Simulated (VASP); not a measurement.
# Pt (R-3m) in VASP: single point with PBEsol

Aim: the single point of Pt with PBEsol.

Program: VASP 6.6.1. These are calculated values, not measurements. Logs are shortened: lines on timing, memory, paths and dates and some standing lists are left out, and cuts for length are marked.

## 1. The cell of the first run

Symmetry: R-3m, No. 166, trigonal system. The conventional cell has a = 3.008 Å, b = 3.008 Å, c = 5.826 Å, α = 90.00°, β = 90.00°, γ = 120.00°. Pt (site symmetry -3m) has 12 Pt at 2.61 to 3.01 Å within 3.4 Å.

## 2. Single point, PBEsol

Input file INCAR:

```
ALGO = Normal
EDIFF = 1E-6
ENCUT = 500
GGA = PS
GGA_COMPAT = F
ISIF = 2
ISMEAR = 0
LASPH = T
LCHARG = T
LELF = T
LREAL = F
LVHAR = T
LWAVE = F
NBANDS = 11
NELM = 120
PREC = Accurate
SIGMA = 0.1
```

Input file KPOINTS:

```
k-points
0
Gamma
  9 9 9
```

Input file POSCAR:

```
Pt
1.0
    1.5039051502      0.8682800433      1.9420365441
   -1.5039051502      0.8682800433      1.9420365441
    0.0000000000     -1.7365600866      1.9420365441
Pt
1
Direct
    0.0000000000      0.0000000000      0.0000000000
```

Potentials or basis: VASP PAW PBE potentials, release 64 (Pt).

Command:

```sh
cat potpaw_PBE.64/Pt/POTCAR > POTCAR
mpirun -np 1 vasp_std > vasp.out
```

OUTCAR:

```text
EDIFF = 1E-6
   ENCUT = 500
   GGA = PS
   ISIF = 2
   ISMEAR = 0
   LASPH = T
   LREAL = F
   NELM = 120
   PREC = Accurate

 ion  position               nearest neighbor table
   1  0.000  0.000  0.000-

  LATTYP: Found a trigonal (rhomboedric) cell.
 ALAT       =     2.6052153218
 COS(alpha) =     0.3335253404

  Lattice vectors:

 A1 = (   1.5039051502,   0.8682800433,   1.9420365441)
 A2 = (  -1.5039051502,   0.8682800433,   1.9420365441)
 A3 = (   0.0000000000,  -1.7365600866,   1.9420365441)

Analysis of symmetry for initial positions (statically):
=====================================================================
 Subroutine PRICEL returns:
 Original cell was already a primitive cell.

 Routine SETGRP: Setting up the symmetry group for a
 trigonal (rhombohedral) supercell.

 Subroutine GETGRP returns: Found 12 space group operations
 (whereof 12 operations were pure point group operations)
 out of a pool of 12 trial point group operations.

The static configuration has the point symmetry D_3d.

Analysis of symmetry for dynamics (positions and initial velocities):
=====================================================================
 Subroutine PRICEL returns:
 Original cell was already a primitive cell.

 Routine SETGRP: Setting up the symmetry group for a
 trigonal (rhombohedral) supercell.

 Subroutine GETGRP returns: Found 12 space group operations
 (whereof 12 operations were pure point group operations)
 out of a pool of 12 trial point group operations.

The dynamic configuration has the point symmetry D_3d.

 Subroutine INISYM returns: Found 12 space group operations
 (whereof 12 operations are pure point group operations),
 and found     1 'primitive' translations

----------------------------------------------------------------------------------------

                                     Primitive cell

  volume of cell :      15.2156

  direct lattice vectors                    reciprocal lattice vectors
     1.503905150  0.868280043  1.942036544     0.332467776  0.191950360  0.171641123
    -1.503905150  0.868280043  1.942036544    -0.332467776  0.191950360  0.171641123
     0.000000000 -1.736560087  1.942036544     0.000000000 -0.383900719  0.171641123

  length of vectors
     2.605215322  2.605215322  2.605215322     0.420524004  0.420524004  0.420524004

  position of ions in fractional coordinates (direct lattice)
     0.000000000  0.000000000  0.000000000

  ion indices of the primitive-cell ions
   primitive index   ion index
                 1           1

----------------------------------------------------------------------------------------

 KPOINTS: k-points

Automatic generation of k-mesh.
 Grid dimensions read from file:
 generate k-points for:    9    9    9

 Generating k-lattice:

  Cartesian coordinates                     Fractional coordinates (reciprocal lattice)
     0.036940864  0.021327818  0.019071236     0.111111111 -0.000000000  0.000000000
    -0.036940864  0.021327818  0.019071236    -0.000000000  0.111111111  0.000000000
     0.000000000 -0.042655635  0.019071236     0.000000000  0.000000000  0.111111111

  Length of vectors
     0.046724889  0.046724889  0.046724889

  Shift w.r.t. Gamma in fractional coordinates (k-lattice)
     0.000000000  0.000000000  0.000000000

 Subroutine IBZKPT returns following result:
 ===========================================

 Found     85 irreducible k-points:

 Following reciprocal coordinates:
            Coordinates               Weight
  0.000000  0.000000  0.000000      1.000000
  0.111111  0.000000  0.000000      6.000000
  0.222222 -0.000000 -0.000000      6.000000
  0.333333  0.000000  0.000000      6.000000
  0.444444 -0.000000 -0.000000      6.000000
  0.111111  0.111111  0.000000      6.000000
[... 16 lines left out ...]
 -0.333333  0.333333  0.000000      6.000000
  0.444444  0.444444 -0.000000      6.000000
 [... further k-points ...]
   k-points           NKPTS =     85   k-points in BZ     NKDIM =     85   number of bands    NBANDS=     11
   number of dos      NEDOS =    301   number of ions     NIONS =      1
   total plane-waves  NPLWV =   8000
   dimension x,y,z NGX =    20 NGY =   20 NGZ =   20
   dimension x,y,z NGXF=    40 NGYF=   40 NGZF=   40
   ions per type =               1
   NGX,Y,Z   is equivalent  to a cutoff of  12.76, 12.76, 12.76 a.u.
   NGXF,Y,Z  is equivalent  to a cutoff of  25.53, 25.53, 25.53 a.u.
 SYSTEM =  unknown system
   PREC   = accura    normal or accurate (medium, high low for compatibility)
   ISTART =      0    job   : 0-new  1-cont  2-samecut
   ICHARG =      2    charge: 1-file 2-atom 10-const
   ISPIN  =      1    spin polarized calculation?
   LNONCOLLINEAR =      F non collinear calculations
   LSORBIT =      F    spin-orbit coupling
   LASPH  =      T    aspherical Exc in radial PAW
   ENCUT  =  500.0 eV  36.75 Ry    6.06 a.u.   4.75  4.75  4.75*2*pi/ulx,y,z
   NELM   =    120;   NELMIN=  2; NELMDL= -5     # of ELM steps
   EDIFF  = 0.1E-05   stopping-criterion for ELM
   LREAL  =      F    real-space projection
   EDIFFG = 0.1E-04   stopping-criterion for IOM
   NSW    =      0    number of steps for IOM
   IBRION =     -1    ionic relax: 0-MD 1-quasi-New 2-CG
   NFREE  =      0    steps in history (QN), initial steepest desc. (CG)
   ISIF   =      2    stress and relaxation
   ISYM   =      2    0-nonsym 1-usesym 2-fastsym
   POTIM  = 0.5000    time-step for ionic-motion
   TEBEG  =    0.0;   TEEND  =   0.0 temperature during run
   PSTRESS=    0.0 pullay stress
   NELECT =      10.0000    total number of electrons
   NUPDOWN=      -1.0000    fix difference up-down
   EMIN   =  10.00;   EMAX   =-10.00  energy-range for DOS
   EFERMI =   0.00;   METHOD = LEGACY
   ISMEAR =     0;   SIGMA  =   0.10  broadening in eV -4-tet -1-fermi 0-gaus
   EFERMI_NEDOS =   21; number of points for ismear=-14 and -15
   IALGO  =     38    algorithm
   IMIX   =      4    mixing-type and parameters
     AMIX     =   0.40;   BMIX     =  1.00
     AMIX_MAG =   1.60;   BMIX_MAG =  1.00
  volume/ion in A,a.u.               =      15.22       102.68
  Fermi-wavevector in a.u.,A,eV,Ry     =   1.423351  2.689742 27.564406  2.025927
  Thomas-Fermi vector in A             =   2.543957
   LORBIT       =      0    0 simple, 1 ext, 2 COOP (PROOUT), +10 PAW based schemes
   GGA     = PS    functional components
   LHFCALC =     F    Hartree Fock is set to
   AEXX    =    0.0000 exact exchange contribution
   IVDW    =     0    specifies the selected vdW correction
   LEPSILON=     F    determine dielectric tensor
   LRPA    =     F    only Hartree local field effects (RPA)
 non-spin polarized calculation
 Gauss-broadening in eV      SIGMA  =   0.10
  energy-cutoff  :      500.00
  volume of cell :       15.22
 maximum number of plane-waves:       403
   NGX =  9   NGY =  9   NGZ =  9

 number of electron      10.0000001 magnetization

 Free energy of the ion-electron system (eV)
  ---------------------------------------------------
  ext. energy  EPLUGINS =         0.00000000
  ---------------------------------------------------
  free energy    TOTEN  =        -6.72936810 eV

  energy without entropy =       -6.72676876  energy(sigma->0) =       -6.72806843

 E-fermi :  10.6423     XC(G=0): -13.5282

 val. band max:       10.5595185720   @ k =  -0.2222  -0.4444   0.1111
 cond. band min:      10.6458710937   @ k =   0.4444   0.4444  -0.0000
 fundamental gap:      0.0863525216
 Fermi energy:        10.6422991025

 k-point     1 :       0.0000    0.0000    0.0000
  band No.  band energies     occupation
      1       0.7461      2.00000
      2       5.6504      2.00000
      3       5.6504      2.00000
      4       9.2886      2.00000
      5       9.9757      2.00000
      6       9.9757      2.00000
      7      25.2997      0.00000
      8      28.6463      0.00000
      9      28.6463      0.00000
     10      35.9394      0.00000
     11      36.7601      0.00000

 k-point     2 :       0.1111    0.0000    0.0000
  band No.  band energies     occupation
      1       1.1784      2.00000
      2       5.7063      2.00000
      3       5.7915      2.00000
      4       9.2777      2.00000
      5       9.8297      2.00000
      6       9.9121      2.00000
      7      25.7278      0.00000
      8      27.2373      0.00000
      9      29.5027      0.00000
     10      35.9707      0.00000
     11      37.1160      0.00000

 k-point     3 :       0.2222   -0.0000   -0.0000
  band No.  band energies     occupation
      1       2.2449      2.00000
      2       5.7822      2.00000
      3       6.2401      2.00000
      4       9.3658      2.00000
      5       9.6129      2.00000
      6       9.8870      2.00000
      7      23.5108      0.00000
      8      27.1668      0.00000
      9      31.7245      0.00000
     10      33.6933      0.00000
     11      34.4205      0.00000

 k-point     4 :       0.3333    0.0000    0.0000
  band No.  band energies     occupation
      1       3.1695      2.00000
      2       5.7359      2.00000
      3       7.4176      2.00000
      4       9.3328      2.00000
      5       9.6398      2.00000
      6      10.3903      1.99963
      7      19.8201      0.00000
      8      27.0140      0.00000
      9      30.4954      0.00000
     10      35.1508      0.00000
     11      35.3758      0.00000
[... 239 lines left out ...]
 k-point    22 :      -0.4444    0.3333    0.0000
  band No.  band energies     occupation
      1       4.4007      2.00000
      2       5.0039      2.00000
      3       8.5898      2.00000
      4       9.9962      2.00000
      5      10.5293      1.89005
      6      15.7450      0.00000
      7      16.2283      0.00000
      8      22.1436      0.00000
      9      27.8789      0.00000
     10      32.7384      0.00000
     11      33.7037      0.00000

 k-point    23 :      -0.3333    0.3333    0.0000
  band No.  band energies     occupation
      1       4.6306      2.00000
      2       5.6259      2.00000
      3       7.7316      2.00000
      4       9.7269      2.00000
      5      10.1118      2.00000
      6      13.4077      0.00000
      7      19.2557      0.00000
      8      20.8557      0.00000
      9      30.0174      0.00000
     10      31.5468      0.00000
     11      36.9136      0.00000

 k-point    24 :       0.4444    0.4444   -0.0000
  band No.  band energies     occupation
      1       3.9638      2.00000
      2       4.3441      2.00000
      3      10.3093      2.00000
      4      10.6459      0.95971
      5      11.9267      0.00000
      6      12.2022      0.00000
      7      20.1030      0.00000
      8      21.2539      0.00000
      9      26.0507      0.00000
     10      29.4519      0.00000
     11      35.7451      0.00000

 [... further k-points ...]

------------------------ aborting loop because EDIFF is reached ----------------------------------------

  FORCE on cell =-STRESS in cart. coord.  units (eV):
  Direction    XX          YY          ZZ          XY          YZ          ZX
  --------------------------------------------------------------------------------------
  -------------------------------------------------------------------------------------
  Total       -0.2869772     -0.2869772      3.3019141     -0.0000000     -0.0000000     -0.0000000
  in kB      -30.2182319    -30.2182319    347.6861851     -0.0000000     -0.0000000     -0.0000000
  external PRESSURE =      95.7499071 kB  Pullay stress =       0.0000000 kB

 VOLUME and BASIS-vectors are now :
 -----------------------------------------------------------------------------
  energy-cutoff  :      500.00
  volume of cell :       15.22
      direct lattice vectors                 reciprocal lattice vectors
     1.503905150  0.868280043  1.942036544     0.332467776  0.191950360  0.171641123
    -1.503905150  0.868280043  1.942036544    -0.332467776  0.191950360  0.171641123
     0.000000000 -1.736560087  1.942036544     0.000000000 -0.383900719  0.171641123

 POSITION                                       TOTAL-FORCE (eV/Angst)
 -----------------------------------------------------------------------------------
      0.00000      0.00000      0.00000         0.000000      0.000000      0.000000
 -----------------------------------------------------------------------------------
    total drift:                               -0.000000     -0.000000      0.000000

  FREE ENERGIE OF THE ION-ELECTRON SYSTEM (eV)
  ---------------------------------------------------
  free  energy   TOTEN  =        -6.7293680951 eV

  energy  without entropy=       -6.7267687605  energy(sigma->0) =       -6.72806843
```

It took 6.2 s on 1 thread of Intel Xeon 6975P-C (Granite Rapids), shared host; peak memory 0.13 GiB.

What came out:

```
Free energy            : -6.7294 eV
Pressure               : 9.6 GPa
Band gap on the k mesh : zero (bands 5 and 6 overlap by 3.31 eV)
```

Caveat: the cell stands under pressure; the PAW data sets were made with another functional, which shifts forces and pressure a little; spin-orbit coupling is left out, which moves the levels of the heavy elements.
